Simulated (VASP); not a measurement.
The system is BiTe.

```xyz
4
Lattice="4.1949 0.0000 0.0000 -2.0975 3.6329 0.0000 0.0000 0.0000 8.7123" Properties=species:S:1:pos:R:3 pbc="T T T"
Bi    0.0000    2.4219    2.1781
Bi    2.0975    1.2110    6.5342
Te    0.0000    0.0000    0.0000
Te    0.0000    0.0000    4.3561
```

Base run:

```yaml
Program: VASP 6.6.1
Functional: PBEsol
Potentials_or_basis: VASP PAW PBE potentials, release 64 (Bi_d, Te)
Cutoff: 520 eV
k_mesh: 8 × 8 × 6
Occupations: gaussian, width 0.05 eV
Spin: no spin polarisation
```

Its results: band gap on the k mesh zero (bands 21 and 22 overlap by 2.60 eV); pressure -2.5 GPa.

**Question.** The run is repeated on the same cell with these changes: functional from PBEsol to PBE. What comes out?

**Answer.** Band gap on the k mesh zero (bands 21 and 22 overlap by 2.59 eV); pressure 0.0 GPa.

PBE binds less tightly than PBEsol, so the same cell stands under more pressure.

Caveats: spin-orbit coupling is left out, which moves the levels of the heavy elements; the PAW data sets were made with another functional, which shifts forces and pressure a little (at least some runs).

Wall-clock times with 4 atoms in the input: PBEsol single point, 2.2 min; PBE single point, 2.4 min. They ran on one MPI rank of Intel Xeon Platinum 8559C (Emerald Rapids). Launch command: `mpirun -np 1 vasp_std > vasp.out`. This isn't a like-for-like benchmark. The hosts were shared with other jobs.
